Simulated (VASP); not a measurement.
# HoO3 (P4/mmm) in VASP: notebook

Runs on HoO3. Level: PBE. Tasks: single point, relaxation of cell and atoms.

Program: VASP 6.6.1. These are calculated values, not measurements. Logs are shortened: lines on timing, memory, paths and dates and some standing lists are left out, and cuts for length are marked.

**1. The cell of the first run**

It takes space group P4/mmm (No. 123, tetragonal). The conventional cell has a = 3.415 Å, b = 3.415 Å, c = 4.329 Å, α = 90.00°, β = 90.00°, γ = 90.00°. Within 2.9 Å of Ho (site symmetry 4/mmm) lie 10 O at 2.16 to 2.53 Å. Within 2.0 Å of O (site symmetry 4mm) lie 1 O at 1.49 Å. Within 2.9 Å of O (site symmetry 4/mmm) lie 2 Ho at 2.16 Å and 8 O at 2.80 Å.

The cell was generated, and may not be a known phase.

**2. Single point, PBE**

Contents of INCAR:

```
PREC = Accurate
ENCUT = 600
EDIFF = 1E-6
ISMEAR = 0
SIGMA = 0.1
LREAL = F
LASPH = T
NELM = 200
ALGO = Normal
ISIF = 2
LWAVE = F
LCHARG = F
GGA = PE
NBANDS = 22
GGA_COMPAT = F
LMAXMIX = 6
```

Contents of KPOINTS:

```
Automatic mesh
0
Gamma
  6 6 4
```

Contents of POSCAR:

```
HoO3
1.0
    3.4151285046      0.0000000000      0.0000000000
    0.0000000000      3.4151285046      0.0000000000
    0.0000000000      0.0000000000      4.3293413114
Ho O
1 3
Direct
    0.0000000000      0.0000000000      0.0000000000
    0.5000000000      0.5000000000      0.8284636639
    0.0000000000      0.0000000000      0.5000000000
    0.5000000000      0.5000000000      0.1715363361
```

Potentials or basis: VASP PAW PBE potentials, release 64 (Ho_3, O), 4f in core.

Run with:

```bash
$ cat potpaw_PBE.64/Ho_3/POTCAR potpaw_PBE.64/O/POTCAR > POTCAR
$ mpirun -np 1 vasp_std > vasp.out
```

OUTCAR:

```text
PREC = Accurate
   ENCUT = 600
   EDIFF = 1E-6
   ISMEAR = 0
   LREAL = F
   LASPH = T
   NELM = 200
   ISIF = 2
   GGA = PE

 ion  position               nearest neighbor table
   1  0.000  0.000  0.000-   3 2.16   3 2.16   4 2.53   2 2.53   2 2.53   4 2.53   2 2.53   4 2.53
                             2 2.53   4 2.53
   2  0.500  0.500  0.828-   4 1.49   1 2.53   1 2.53   1 2.53   1 2.53
   3  0.000  0.000  0.500-   1 2.16   1 2.16
   4  0.500  0.500  0.172-   2 1.49   1 2.53   1 2.53   1 2.53   1 2.53

  LATTYP: Found a simple tetragonal cell.
 ALAT       =     3.4151285046
 C/A-ratio  =     1.2676949947

  Lattice vectors:

 A1 = (   3.4151285046,   0.0000000000,   0.0000000000)
 A2 = (   0.0000000000,   3.4151285046,   0.0000000000)
 A3 = (   0.0000000000,   0.0000000000,   4.3293413114)

Analysis of symmetry for initial positions (statically):
=====================================================================
 Subroutine PRICEL returns:
 Original cell was already a primitive cell.

 Routine SETGRP: Setting up the symmetry group for a
 simple tetragonal supercell.

 Subroutine GETGRP returns: Found 16 space group operations
 (whereof 16 operations were pure point group operations)
 out of a pool of 16 trial point group operations.

The static configuration has the point symmetry D_4h.

Analysis of symmetry for dynamics (positions and initial velocities):
=====================================================================
 Subroutine PRICEL returns:
 Original cell was already a primitive cell.

 Routine SETGRP: Setting up the symmetry group for a
 simple tetragonal supercell.

 Subroutine GETGRP returns: Found 16 space group operations
 (whereof 16 operations were pure point group operations)
 out of a pool of 16 trial point group operations.

The dynamic configuration has the point symmetry D_4h.

 Subroutine INISYM returns: Found 16 space group operations
 (whereof 16 operations are pure point group operations),
 and found     1 'primitive' translations

----------------------------------------------------------------------------------------

                                     Primitive cell

  volume of cell :      50.4936

  direct lattice vectors                    reciprocal lattice vectors
     3.415128505  0.000000000  0.000000000     0.292814750  0.000000000  0.000000000
     0.000000000  3.415128505  0.000000000     0.000000000  0.292814750  0.000000000
     0.000000000  0.000000000  4.329341311     0.000000000  0.000000000  0.230982020

  length of vectors
     3.415128505  3.415128505  4.329341311     0.292814750  0.292814750  0.230982020

  position of ions in fractional coordinates (direct lattice)
     0.000000000  0.000000000  0.000000000
     0.500000000  0.500000000  0.828463664
     0.000000000  0.000000000  0.500000000
     0.500000000  0.500000000  0.171536336

  ion indices of the primitive-cell ions
   primitive index   ion index
                 1           1
                 2           2
                 3           3
                 4           4

----------------------------------------------------------------------------------------

 KPOINTS: Automatic mesh

Automatic generation of k-mesh.
 Grid dimensions read from file:
 generate k-points for:    6    6    4

 Generating k-lattice:

  Cartesian coordinates                     Fractional coordinates (reciprocal lattice)
     0.048802458  0.000000000  0.000000000     0.166666667  0.000000000  0.000000000
     0.000000000  0.048802458  0.000000000     0.000000000  0.166666667  0.000000000
     0.000000000  0.000000000  0.057745505     0.000000000  0.000000000  0.250000000

  Length of vectors
     0.048802458  0.048802458  0.057745505

  Shift w.r.t. Gamma in fractional coordinates (k-lattice)
     0.000000000  0.000000000  0.000000000

 Subroutine IBZKPT returns following result:
 ===========================================

 Found     30 irreducible k-points:

 Following reciprocal coordinates:
            Coordinates               Weight
  0.000000  0.000000  0.000000      1.000000
  0.166667  0.000000  0.000000      4.000000
  0.333333  0.000000  0.000000      4.000000
  0.500000  0.000000  0.000000      2.000000
  0.166667  0.166667  0.000000      4.000000
  0.333333  0.166667  0.000000      8.000000
[... 16 lines left out ...]
  0.333333  0.000000  0.500000      4.000000
  0.500000  0.000000  0.500000      2.000000
 [... further k-points ...]
   k-points           NKPTS =     30   k-points in BZ     NKDIM =     30   number of bands    NBANDS=     22
   number of dos      NEDOS =    301   number of ions     NIONS =      4
   total plane-waves  NPLWV =  28224
   dimension x,y,z NGX =    28 NGY =   28 NGZ =   36
   dimension x,y,z NGXF=    56 NGYF=   56 NGZF=   72
   ions per type =               1   3
   NGX,Y,Z   is equivalent  to a cutoff of  13.63, 13.63, 13.82 a.u.
   NGXF,Y,Z  is equivalent  to a cutoff of  27.26, 27.26, 27.65 a.u.
 SYSTEM =  unknown system
   PREC   = accura    normal or accurate (medium, high low for compatibility)
   ISTART =      0    job   : 0-new  1-cont  2-samecut
   ICHARG =      2    charge: 1-file 2-atom 10-const
   ISPIN  =      1    spin polarized calculation?
   LNONCOLLINEAR =      F non collinear calculations
   LSORBIT =      F    spin-orbit coupling
   LASPH  =      T    aspherical Exc in radial PAW
   ENCUT  =  600.0 eV  44.10 Ry    6.64 a.u.   6.82  6.82  8.65*2*pi/ulx,y,z
   NELM   =    200;   NELMIN=  2; NELMDL= -5     # of ELM steps
   EDIFF  = 0.1E-05   stopping-criterion for ELM
   LREAL  =      F    real-space projection
   EDIFFG = 0.1E-04   stopping-criterion for IOM
   NSW    =      0    number of steps for IOM
   IBRION =     -1    ionic relax: 0-MD 1-quasi-New 2-CG
   NFREE  =      0    steps in history (QN), initial steepest desc. (CG)
   ISIF   =      2    stress and relaxation
   ISYM   =      2    0-nonsym 1-usesym 2-fastsym
   POTIM  = 0.5000    time-step for ionic-motion
   TEBEG  =    0.0;   TEEND  =   0.0 temperature during run
   PSTRESS=    0.0 pullay stress
   NELECT =      27.0000    total number of electrons
   NUPDOWN=      -1.0000    fix difference up-down
   EMIN   =  10.00;   EMAX   =-10.00  energy-range for DOS
   EFERMI =   0.00;   METHOD = LEGACY
   ISMEAR =     0;   SIGMA  =   0.10  broadening in eV -4-tet -1-fermi 0-gaus
   EFERMI_NEDOS =   21; number of points for ismear=-14 and -15
   IALGO  =     38    algorithm
   IMIX   =      4    mixing-type and parameters
     AMIX     =   0.40;   BMIX     =  1.00
     AMIX_MAG =   1.60;   BMIX_MAG =  1.00
  volume/ion in A,a.u.               =      12.62        85.19
  Fermi-wavevector in a.u.,A,eV,Ry     =   1.328773  2.511017 24.022957  1.765638
  Thomas-Fermi vector in A             =   2.457985
   LORBIT       =      0    0 simple, 1 ext, 2 COOP (PROOUT), +10 PAW based schemes
   GGA     = PE    functional components
   LHFCALC =     F    Hartree Fock is set to
   AEXX    =    0.0000 exact exchange contribution
   IVDW    =     0    specifies the selected vdW correction
   LEPSILON=     F    determine dielectric tensor
   LRPA    =     F    only Hartree local field effects (RPA)
 non-spin polarized calculation
 Gauss-broadening in eV      SIGMA  =   0.10
  energy-cutoff  :      600.00
  volume of cell :       50.49
 maximum number of plane-waves:      1708
 NGX is ok and might be reduce to    28
   NGX = 13   NGY = 13   NGZ = 17

 number of electron      26.9999985 magnetization

 Free energy of the ion-electron system (eV)
  ---------------------------------------------------
  ext. energy  EPLUGINS =         0.00000000
  ---------------------------------------------------
  free energy    TOTEN  =       -25.44774414 eV

  energy without entropy =      -25.42151668  energy(sigma->0) =      -25.43463041

 E-fermi :   1.9199     XC(G=0): -10.6275

 val. band max:        1.8979459373   @ k =   0.3333   0.1667   0.2500
 cond. band min:       1.9253208556   @ k =   0.3333   0.3333   0.2500
 fundamental gap:      0.0273749183
 Fermi energy:         1.9199100841

 k-point     1 :       0.0000    0.0000    0.0000
  band No.  band energies     occupation
      1     -20.8247      2.00000
      2     -20.8247      2.00000
      3     -20.5532      2.00000
      4     -20.2676      2.00000
      5     -13.9789      2.00000
      6     -12.8922      2.00000
[... 14 lines left out ...]
     21      11.1031      0.00000
     22      15.2942      0.00000

 k-point     2 :       0.1667    0.0000    0.0000
  band No.  band energies     occupation
      1     -21.4330      2.00000
      2     -20.8038      2.00000
      3     -20.5288      2.00000
      4     -19.6634      2.00000
      5     -13.9560      2.00000
      6     -12.9249      2.00000
[... 14 lines left out ...]
     21      11.1270      0.00000
     22      15.5350      0.00000

 k-point     3 :       0.3333    0.0000    0.0000
  band No.  band energies     occupation
      1     -22.0372      2.00000
      2     -20.7615      2.00000
      3     -20.4792      2.00000
      4     -19.0612      2.00000
      5     -13.9111      2.00000
      6     -12.9917      2.00000
[... 14 lines left out ...]
     21      11.2112      0.00000
     22      15.3627      0.00000
[... 476 lines left out ...]
 k-point    23 :       0.3333    0.0000    0.5000
  band No.  band energies     occupation
      1     -22.0142      2.00000
      2     -20.8478      2.00000
      3     -20.7561      2.00000
      4     -19.0290      2.00000
      5     -13.3108      2.00000
      6     -12.6719      2.00000
[... 14 lines left out ...]
     21      13.6325      0.00000
     22      14.8297      0.00000

 k-point    24 :       0.5000    0.0000    0.5000
  band No.  band energies     occupation
      1     -22.2403      2.00000
      2     -20.8184      2.00000
      3     -20.7349      2.00000
      4     -18.8043      2.00000
      5     -13.3154      2.00000
      6     -12.6968      2.00000
[... 14 lines left out ...]
     21      12.3854      0.00000
     22      13.9267      0.00000

 [... further k-points ...]

------------------------ aborting loop because EDIFF is reached ----------------------------------------

  FORCE on cell =-STRESS in cart. coord.  units (eV):
  Direction    XX          YY          ZZ          XY          YZ          ZX
  --------------------------------------------------------------------------------------
  -------------------------------------------------------------------------------------
  Total       -0.0735920     -0.0735920      0.7225857      0.0000000      0.0000000      0.0000000
  in kB       -2.3350986     -2.3350986     22.9278853      0.0000000      0.0000000      0.0000000
  external PRESSURE =       6.0858960 kB  Pullay stress =       0.0000000 kB

 VOLUME and BASIS-vectors are now :
 -----------------------------------------------------------------------------
  energy-cutoff  :      600.00
  volume of cell :       50.49
      direct lattice vectors                 reciprocal lattice vectors
     3.415128505  0.000000000  0.000000000     0.292814750  0.000000000  0.000000000
     0.000000000  3.415128505  0.000000000     0.000000000  0.292814750  0.000000000
     0.000000000  0.000000000  4.329341311     0.000000000  0.000000000  0.230982020

 POSITION                                       TOTAL-FORCE (eV/Angst)
 -----------------------------------------------------------------------------------
      0.00000      0.00000      0.00000         0.000000      0.000000      0.000000
      1.70756      1.70756      3.58670         0.000000      0.000000     -0.228021
      0.00000      0.00000      2.16467         0.000000      0.000000      0.000000
      1.70756      1.70756      0.74264         0.000000     -0.000000      0.228021
 -----------------------------------------------------------------------------------
    total drift:                                0.000000      0.000000      0.000000

  FREE ENERGIE OF THE ION-ELECTRON SYSTEM (eV)
  ---------------------------------------------------
  free  energy   TOTEN  =       -25.4477441418 eV

  energy  without entropy=      -25.4215166824  energy(sigma->0) =      -25.43463041
```

Run time: 25 s. Hardware: 1 thread of Intel Xeon Platinum 8488C (Sapphire Rapids), shared host; peak memory 0.19 GiB.

What came out:

| Item | Value |
| --- | --- |
| Free energy | -25.4477 eV |
| Pressure | 0.6 GPa |
| Largest force | 0.228 eV/Å |
| Band gap on the k mesh | zero (an odd number of electrons rules out a gap without spin polarisation) |

Forces in eV/Å, atoms in the order of the input:
```
Ho   0.000  0.000  0.000
O    0.000  0.000 -0.228
O    0.000  0.000  0.000
O    0.000  0.000  0.228
```

Caveat: the k points lie up to 0.36 Å⁻¹ apart, too coarse for converged energies and pressures of a metal; spin-orbit coupling is left out, which moves the levels of the heavy elements; the 4f electrons are frozen in the core, so they carry no moment and show no levels; an odd number of electrons without spin polarisation forces a metal; a magnetic or distorted state may lie lower; the run has no spin polarisation.

**3. Relaxation of cell and atoms, PBE**

This run uses another cell than the first one, of 16.65 Å³/atom.

Contents of INCAR:

```
PREC     = Accurate       # precision mode
ENCUT    = 600            # plane-wave cutoff, eV
EDIFF    = 1E-7           # SCF threshold, eV
ISMEAR   = 0              # smearing method
SIGMA    = 0.1            # smearing width, eV
LREAL    = F              # projectors in reciprocal space
LASPH    = T              # aspherical terms in the spheres
NELM     = 200            # most SCF steps
ALGO     = Normal         # electronic algorithm
ISIF     = 3              # what is computed and relaxed
LWAVE    = F              # write WAVECAR
LCHARG   = F              # write CHGCAR
GGA      = PE             # functional
IBRION   = 2              # ionic algorithm
NSW      = 90             # ionic steps
EDIFFG   = -0.04          # ionic threshold
GGA_COMPAT= F            
NELMIN   = 4            
LMAXMIX  = 6              # l up to which the mixer works
```

Contents of KPOINTS:

```
regular mesh
0
Gamma
  6 6 2
```

Contents of POSCAR:

```
HoO3
1.0
    2.9476618300      0.0000000000      0.0000000000
    0.0000000000      2.9476618300      0.0000000000
    0.0000000000      0.0000000000      7.6662390200
Ho O
1 3
Direct
    0.0000000000      0.0000000000      0.0000000000
    0.5000000000      0.5000000000      0.7648133600
    0.0000000000      0.0000000000      0.5000000000
    0.5000000000      0.5000000000      0.2351866400
```

Potentials or basis: VASP PAW PBE potentials, release 64 (Ho_3, O), 4f in core.

Run with:

```bash
$ cat potpaw_PBE.64/Ho_3/POTCAR potpaw_PBE.64/O/POTCAR > POTCAR
$ mpirun -np 1 vasp_std > vasp.out
```

Run time: 5 min. Hardware: 1 thread of Intel Xeon Platinum 8488C (Sapphire Rapids), shared host; peak memory 0.23 GiB.

It converged, with:

* Free energy: -25.3687 eV
* Relaxed volume: 12.55 Å³/atom
* Relaxed cell: a = 3.380 Å, b = 3.380 Å, c = 4.393 Å, α = 90.00°, β = 90.00°, γ = 90.00°
* Space group after relaxing (to 0.1 Å): P4/mmm (No. 123)
* Pressure after relaxing: 0.1 GPa
* Largest force after relaxing: 0.014 eV/Å
* Band gap on the k mesh: zero (an odd number of electrons rules out a gap without spin polarisation)

Forces in eV/Å, atoms in the order of the input:
```
Ho   0.000  0.000  0.000
O    0.000  0.000  0.014
O    0.000  0.000  0.000
O    0.000  0.000 -0.014
```

Stress tensor (GPa, compression positive):
```
0.13 0.00 0.00
0.00 0.13 0.00
0.00 0.00 0.03
```

Final structure:
```
CELL_PARAMETERS angstrom
3.38004 0.00000 0.00000
0.00000 3.38004 0.00000
0.00000 0.00000 4.39349
ATOMIC_POSITIONS crystal
Ho 0.00000 0.00000 0.00000
O 0.50000 0.50000 0.82933
O 0.00000 0.00000 0.50000
O 0.50000 0.50000 0.17067
```

Levels at points of the mesh, in eV from the Fermi level:
```
           k point  band 11  band 12  band 13  band 14  band 15  band 16  band 17
(0.00, 0.00, 0.00)    -1.51    -0.39    -0.06    -0.06     0.89     3.60     4.40
(0.50, 0.00, 0.00)    -1.10    -0.64    -0.07     0.00     4.34     4.63     4.70
(0.50, 0.50, 0.00)    -2.55    -0.68    -0.68    -0.23     4.39     5.68     6.70
(0.00, 0.00, 0.50)    -2.25    -2.25     0.33     0.33     0.99     2.98     3.74
(0.50, 0.00, 0.50)    -1.76    -1.61    -1.25    -0.54     3.36     4.76     6.34
(0.50, 0.50, 0.50)    -3.74    -2.77     0.27     0.27     3.19     5.71     7.73
```

Caveat: the k points lie up to 0.72 Å⁻¹ apart in the final cell, too coarse for converged energies and pressures of a metal; the volume moved by over 15 % at a fixed basis, so the end points are rough; spin-orbit coupling is left out, which moves the levels of the heavy elements; the 4f electrons are frozen in the core, so they carry no moment and show no levels; an odd number of electrons without spin polarisation forces a metal; a magnetic or distorted state may lie lower; the run has no spin polarisation.

(Part 1 of 2 ends here.)

The gap in the log of VASP goes by the Fermi energy; the results here count the filled bands.